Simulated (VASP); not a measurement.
# Si7Ge in VASP: notebook, part 2 of 2

VASP 6.6.1.

## Step 3: Single point, PBEsol (biaxial strain in the a-b plane: -2.0 %, then relaxed in part)

File INCAR:

```
PREC = Accurate
ENCUT = 520
EDIFF = 1E-6
ISMEAR = 0
SIGMA = 0.01
LREAL = False
LASPH = True
NELM = 100
ALGO = Normal
ISIF = 2
LWAVE = False
LCHARG = False
GGA = PS
NBANDS = 31
```

File KPOINTS:

```
Automatic mesh
0
Gamma
  8 8 8
```

File POSCAR:

```
Si7Ge
1.0
    5.3499932770      0.0000000000      0.0000000000
    0.0000000000      5.3499932770      0.0000000000
    0.0000000000      0.0000000000      5.5446842137
Si Ge
7 1
Direct
    0.2526629666      0.2526629666      0.2525034292
    0.0000000000      0.5000000000      0.5000000000
    0.5000000000      0.5000000000      0.0000000000
    0.5000000000      0.0000000000      0.5000000000
    0.7473370334      0.2526629666      0.7474965708
    0.7473370334      0.7473370334      0.2525034292
    0.2526629666      0.7473370334      0.7474965708
    0.0000000000      0.0000000000      0.0000000000
```

Potentials or basis: VASP PAW PBE potentials, release 64 (Si, Ge_d).

Command:

```
> cat potpaw_PBE.64/Si/POTCAR potpaw_PBE.64/Ge_d/POTCAR > POTCAR
> mpirun -np 1 vasp_std > vasp.out
```

OUTCAR:

```text
PREC = Accurate
   ENCUT = 520
   EDIFF = 1E-6
   ISMEAR = 0
   LREAL = False
   LASPH = True
   NELM = 100
   ISIF = 2
   GGA = PS

 ion  position               nearest neighbor table
   1  0.253  0.253  0.253-   2 2.34   4 2.34   3 2.34   8 2.37
   2  0.000  0.500  0.500-   1 2.34   5 2.34   6 2.34   7 2.34
   3  0.500  0.500  0.000-   1 2.34   5 2.34   6 2.34   7 2.34
   4  0.500  0.000  0.500-   1 2.34   5 2.34   6 2.34   7 2.34
   5  0.747  0.253  0.747-   2 2.34   4 2.34   3 2.34   8 2.37
   6  0.747  0.747  0.253-   2 2.34   4 2.34   3 2.34   8 2.37
   7  0.253  0.747  0.747-   2 2.34   4 2.34   3 2.34   8 2.37
   8  0.000  0.000  0.000-   1 2.37   5 2.37   6 2.37   7 2.37

  LATTYP: Found a simple tetragonal cell.
 ALAT       =     5.3499932770
 C/A-ratio  =     1.0363908750

  Lattice vectors:

 A1 = (   5.3499932770,   0.0000000000,   0.0000000000)
 A2 = (   0.0000000000,   5.3499932770,   0.0000000000)
 A3 = (   0.0000000000,   0.0000000000,   5.5446842137)

Analysis of symmetry for initial positions (statically):
=====================================================================
 Subroutine PRICEL returns:
 Original cell was already a primitive cell.

 Routine SETGRP: Setting up the symmetry group for a
 simple tetragonal supercell.

 Subroutine GETGRP returns: Found  8 space group operations
 (whereof  8 operations were pure point group operations)
 out of a pool of 16 trial point group operations.

The static configuration has the point symmetry D_2d.

Analysis of symmetry for dynamics (positions and initial velocities):
=====================================================================
 Subroutine PRICEL returns:
 Original cell was already a primitive cell.

 Routine SETGRP: Setting up the symmetry group for a
 simple tetragonal supercell.

[... 139 lines left out ...]
  Thomas-Fermi vector in A             =   2.186095
   LORBIT       =      0    0 simple, 1 ext, 2 COOP (PROOUT), +10 PAW based schemes
   GGA     = PS    functional components
   LHFCALC =     F    Hartree Fock is set to
   AEXX    =    0.0000 exact exchange contribution
   IVDW    =     0    specifies the selected vdW correction
   LEPSILON=     F    determine dielectric tensor
   LRPA    =     F    only Hartree local field effects (RPA)
 non-spin polarized calculation
 Gauss-broadening in eV      SIGMA  =   0.01
  energy-cutoff  :      520.00
  volume of cell :      158.70
 maximum number of plane-waves:      4312
 NGX is ok and might be reduce to    40

 number of electron      41.9999988 magnetization

 Free energy of the ion-electron system (eV)
  ---------------------------------------------------
  ext. energy  EPLUGINS =         0.00000000
  ---------------------------------------------------
  free energy    TOTEN  =       -45.05769438 eV

  energy without entropy =      -45.05769438  energy(sigma->0) =      -45.05769438

 E-fermi :   6.0467     XC(G=0):  -9.7386

 val. band max:        5.9900696510   @ k =   0.0000   0.0000   0.0000
 cond. band min:       6.1016377035   @ k =   0.0000   0.0000   0.0000
 fundamental gap:      0.1115680525
 Fermi energy:         6.0467135596

 k-point     1 :       0.0000    0.0000    0.0000
  band No.  band energies     occupation
      1     -18.2190      2.00000
      2     -18.2188      2.00000
      3     -18.2188      2.00000
      4     -18.1921      2.00000
      5     -18.1892      2.00000
      6      -6.3685      2.00000
[... 805 lines left out ...]
     30      10.7184      0.00000
     31      10.8216      0.00000

 [... further k-points ...]

------------------------ aborting loop because EDIFF is reached ----------------------------------------

  FORCE on cell =-STRESS in cart. coord.  units (eV):
  Direction    XX          YY          ZZ          XY          YZ          ZX
  --------------------------------------------------------------------------------------
  -------------------------------------------------------------------------------------
  Total        3.5310505      3.5310505      0.0698117      0.0000000      0.0000000      0.0000000
  in kB       35.6476761     35.6476761      0.7047827      0.0000000      0.0000000      0.0000000
  external PRESSURE =      24.0000449 kB  Pullay stress =       0.0000000 kB

 VOLUME and BASIS-vectors are now :
 -----------------------------------------------------------------------------
  energy-cutoff  :      520.00
  volume of cell :      158.70
      direct lattice vectors                 reciprocal lattice vectors
     5.349993277  0.000000000  0.000000000     0.186916123  0.000000000  0.000000000
     0.000000000  5.349993277  0.000000000     0.000000000  0.186916123  0.000000000
     0.000000000  0.000000000  5.544684214     0.000000000  0.000000000  0.180352922

 POSITION                                       TOTAL-FORCE (eV/Angst)
 -----------------------------------------------------------------------------------
      1.35175      1.35175      1.40005        -0.005769     -0.005769     -0.007351
      0.00000      2.67500      2.77234         0.000000      0.000000      0.000000
      2.67500      2.67500      0.00000         0.000000      0.000000      0.000000
      2.67500      0.00000      2.77234         0.000000      0.000000     -0.000000
      3.99825      1.35175      4.14463         0.005769     -0.005769      0.007351
      3.99825      3.99825      1.40005         0.005769      0.005769     -0.007351
      1.35175      3.99825      4.14463        -0.005769      0.005769      0.007351
      0.00000      0.00000      0.00000         0.000000      0.000000      0.000000
 -----------------------------------------------------------------------------------
    total drift:                                0.000000      0.000000     -0.000000

  FREE ENERGIE OF THE ION-ELECTRON SYSTEM (eV)
  ---------------------------------------------------
  free  energy   TOTEN  =       -45.0576943753 eV

  energy  without entropy=      -45.0576943753  energy(sigma->0) =      -45.05769438
```

stdout:

```text
POSCAR found type information on POSCAR SiGe
 POSCAR found :  2 types and       8 ions
 scaLAPACK will be used
 -----------------------------------------------------------------------------
|                                                                             |
|                                                                             |
|     You enforced a specific xc type in the INCAR file but a different       |
|     I HOPE YOU KNOW WHAT YOU ARE DOING!                                     |
|                                                                             |
 -----------------------------------------------------------------------------

 LDA part: xc-table for (Slater+PW92), standard interpolation
 POSCAR, INCAR and KPOINTS ok, starting setup
 FFT: planning ... GRIDC
 FFT: planning ... GRID_SOFT
 FFT: planning ... GRID
 WAVECAR not read
 entering main loop
```

Run time: 7.5 min. Hardware: 1 thread of Intel Xeon 8259CL, shared host; peak memory 0.45 GiB.

What came out:

* Free energy: -45.0577 eV
* Pressure: 2.4 GPa
* Largest force: 0.011 eV/Å
* Band gap on the k mesh: 0.11 eV

Forces on the atoms (eV/Å):
```
Si  -0.006 -0.006 -0.007
Si   0.000  0.000  0.000
Si   0.000  0.000  0.000
Si   0.000  0.000  0.000
Si   0.006 -0.006  0.007
Si   0.006  0.006 -0.007
Si  -0.006  0.006  0.007
Ge   0.000  0.000  0.000
```

Caveat: the cell differs from its parent crystal (biaxial strain in the a-b plane: -2.0 %, then relaxed in part); the PAW data sets were made with another functional, which shifts forces and pressure a little. A k mesh can miss the band edges.

## Step 4: Single point, PBEsol (biaxial strain in the a-b plane: +2.0 %)

File INCAR:

```
SYSTEM = Si7Ge
PREC     = Accurate       ! precision mode
ENCUT    = 520            ! plane-wave cutoff, eV
EDIFF    = 1E-6           ! SCF threshold, eV
ISMEAR   = 0              ! smearing method
SIGMA    = 0.01           ! smearing width, eV
LREAL    = .False.        ! projectors in reciprocal space
LASPH    = .True.         ! aspherical terms in the spheres
NELM     = 80             ! most SCF steps
ALGO     = Normal         ! electronic algorithm
ISIF     = 2              ! what is computed and relaxed
LWAVE    = .False.        ! write WAVECAR
LCHARG   = .False.        ! write CHGCAR
GGA      = PS             ! functional
NBANDS   = 31             ! bands
```

File KPOINTS:

```
Automatic mesh
0
Gamma
  8 8 8
  0 0 0
```

File POSCAR:

```
Si7Ge
1.0
    5.5683603496      0.0000000000      0.0000000000
    0.0000000000      5.5683603496      0.0000000000
    0.0000000000      0.0000000000      5.3936666916
Si Ge
7 1
Direct
    0.2525976816      0.2525976816      0.2525976816
    0.0000000000      0.5000000000      0.5000000000
    0.5000000000      0.5000000000      0.0000000000
    0.5000000000      0.0000000000      0.5000000000
    0.7474023184      0.2525976816      0.7474023184
    0.7474023184      0.7474023184      0.2525976816
    0.2525976816      0.7474023184      0.7474023184
    0.0000000000      0.0000000000      0.0000000000
```

Command:

```
> cat potpaw_PBE.64/Si/POTCAR potpaw_PBE.64/Ge_d/POTCAR > POTCAR
> mpirun -np 1 vasp_std > vasp.out
```

It took 2.4 min on 1 thread of AMD EPYC 9R45 (Zen 5), shared host; peak memory 0.43 GiB.

The run converged. Its results:

- Free energy: -45.0661 eV
- Pressure: -2.3 GPa
- Largest force: 0.010 eV/Å
- Band gap on the k mesh: 0.16 eV

Forces in eV/Å, atoms in the order of the input:
```
Si  -0.006 -0.006  0.005
Si   0.000  0.000  0.000
Si   0.000  0.000  0.000
Si   0.000  0.000  0.000
Si   0.006 -0.006 -0.005
Si   0.006  0.006  0.005
Si  -0.006  0.006 -0.005
Ge   0.000  0.000  0.000
```

Stress tensor (GPa, compression positive):
```
-3.24  0.00  0.00
 0.00 -3.24  0.00
 0.00  0.00 -0.48
```

Levels at points of the mesh, in eV from the valence-band top:
```
           k point  band 18  band 19  band 20  band 21  band 22  band 23  band 24  band 25
(0.00, 0.00, 0.00)    -2.85    -0.20    -0.20     0.00     0.16     0.42     0.60     0.66
(0.50, 0.00, 0.00)    -2.03    -1.99    -1.89    -1.85     0.92     1.09     2.85     2.86
(0.50, 0.50, 0.00)    -1.74    -1.62    -1.55    -1.55     1.91     1.91     1.97     2.16
(0.00, 0.00, 0.50)    -2.18    -2.18    -2.06    -2.06     0.66     0.83     2.89     2.92
(0.50, 0.00, 0.50)    -1.50    -1.39    -1.32    -1.31     2.18     2.19     2.25     2.46
(0.50, 0.50, 0.50)    -1.30    -1.18    -1.18    -1.06     0.71     1.14     1.14     1.19
```

Caveat: the cell differs from its parent crystal (biaxial strain in the a-b plane: +2.0 %); the PAW data sets were made with another functional, which shifts forces and pressure a little.

## Step 5: Relaxation of cell and atoms, PBEsol

This run uses another cell than the first one, of 20.41 Å³/atom.

File INCAR:

```
PREC = Accurate
ENCUT = 600
EDIFF = 1E-6
ISMEAR = 0
SIGMA = 0.01
LREAL = F
LASPH = T
NELM = 100
ALGO = Normal
ISIF = 3
LWAVE = F
LCHARG = F
GGA = PS
IBRION = 2
NSW = 100
EDIFFG = -0.005
```

File KPOINTS:

```
Automatic mesh
0
Gamma
  8 8 8
```

File POSCAR:

```
Si7Ge
1.0
    5.4653950700      0.0000000000      0.0000000000
    0.0000000000      5.4653950700      0.0000000000
    0.0000000000      0.0000000000      5.4653950700
Si Ge
7 1
Direct
    0.2526152100      0.2526152100      0.2526152100
    0.0000000000      0.5000000000      0.5000000000
    0.5000000000      0.5000000000      0.0000000000
    0.5000000000      0.0000000000      0.5000000000
    0.7473847900      0.2526152100      0.7473847900
    0.7473847900      0.7473847900      0.2526152100
    0.2526152100      0.7473847900      0.7473847900
    0.0000000000      0.0000000000      0.0000000000
```

Command:

```
> cat potpaw_PBE.64/Si/POTCAR potpaw_PBE.64/Ge_d/POTCAR > POTCAR
> mpirun -np 1 vasp_std > vasp.out
```

Run time: 5.3 min. Hardware: 1 thread of AMD EPYC 9R45 (Zen 5), shared host; peak memory 0.4 GiB.

It converged, with:

```
Free energy                           : -45.1292 eV
Relaxed volume                        : 20.36 Å³/atom
Relaxed cell                          : a = 5.461 Å, b = 5.461 Å, c = 5.461 Å, α = 90.00°, β = 90.00°, γ = 90.00°
Space group after relaxing (to 0.1 Å) : P-43m (No. 215)
Energy gained by relaxing             : 0.0 meV/atom
Ionic steps                           : 8
Pressure after relaxing               : 0.0 GPa
Largest force after relaxing          : 0.003 eV/Å
Band gap on the k mesh                : 0.28 eV
```

Forces in eV/Å, atoms in the order of the input:
```
Si  -0.002 -0.002 -0.002
Si   0.000  0.000  0.000
Si   0.000  0.000  0.000
Si   0.000  0.000  0.000
Si   0.002 -0.002  0.002
Si   0.002  0.002 -0.002
Si  -0.002  0.002  0.002
Ge   0.000  0.000  0.000
```

Step by step:
```
step  energy change (eV)  largest force (eV/Å)  pressure (GPa)  volume (Å³)
   1              0.0000                0.0114           -0.24       163.25
   2             -0.0002                0.0028            0.15       162.54
   3             -0.0003                0.0064            0.01       162.83
   4             -0.0003                0.0065            0.01       162.84
   5             -0.0003                0.0069           -0.04       162.88
   6             -0.0003                0.0066            0.01       162.85
   7             -0.0003                0.0068           -0.04       162.86
   8             -0.0003                0.0031           -0.01       162.85
```

Final structure:
```
CELL_PARAMETERS angstrom
5.46088 0.00000 0.00000
0.00000 5.46088 0.00000
0.00000 0.00000 5.46088
ATOMIC_POSITIONS crystal
Si 0.25256 0.25256 0.25256
Si 0.00000 0.50000 0.50000
Si 0.50000 0.50000 0.00000
Si 0.50000 0.00000 0.50000
Si 0.74744 0.25256 0.74744
Si 0.74744 0.74744 0.25256
Si 0.25256 0.74744 0.74744
Ge 0.00000 0.00000 0.00000
```

Levels at points of the mesh, in eV from the valence-band top:
```csv
k point,band 18,band 19,band 20,band 21,band 22,band 23,band 24,band 25
"(0.00, 0.00, 0.00)",-2.87,0.00,0.00,0.00,0.28,0.66,0.66,0.66
"(0.50, 0.00, 0.00)",-1.98,-1.98,-1.86,-1.86,0.94,1.11,3.01,3.02
"(0.50, 0.50, 0.00)",-1.47,-1.35,-1.29,-1.29,2.25,2.25,2.33,2.51
"(0.50, 0.50, 0.50)",-1.28,-1.10,-1.10,-1.10,0.96,1.42,1.42,1.42
```

Caveat: the PAW data sets were made with another functional, which shifts forces and pressure a little.

## Step 6: Summary

| task | cell | cutoff (eV) | gap on the mesh (eV) | pressure (GPa) | largest force (eV/Å) |
| --- | --- | --- | --- | --- | --- |
| single point | a = 5.350, b = 5.350, c = 5.525 Å, 8 atoms, atomic positions A | 520 | 0.12 | 2.8 | 0.02 |
| single point | a = 5.350, b = 5.350, c = 5.545 Å, 8 atoms, atomic positions B | 520 | 0.11 | 2.4 | 0.01 |
| single point | a = 5.568, b = 5.568, c = 5.394 Å, 8 atoms, atomic positions A | 520 | 0.16 | -2.3 | 0.01 |
| relaxation of cell and atoms | relaxed from a = 5.465 Å, 8 atoms, atomic positions A | 600 | 0.28 | 0.0 | - |

Alike in all rows: level PBEsol; potentials or basis VASP PAW PBE potentials, release 64 (Si, Ge_d); no spin polarisation; k mesh 8 × 8 × 8; smearing gaussian 0.01 eV.

Caveats: the PAW data sets were made with another functional, which shifts forces and pressure a little.

Absolute energies hang on the potentials; compare differences alone.
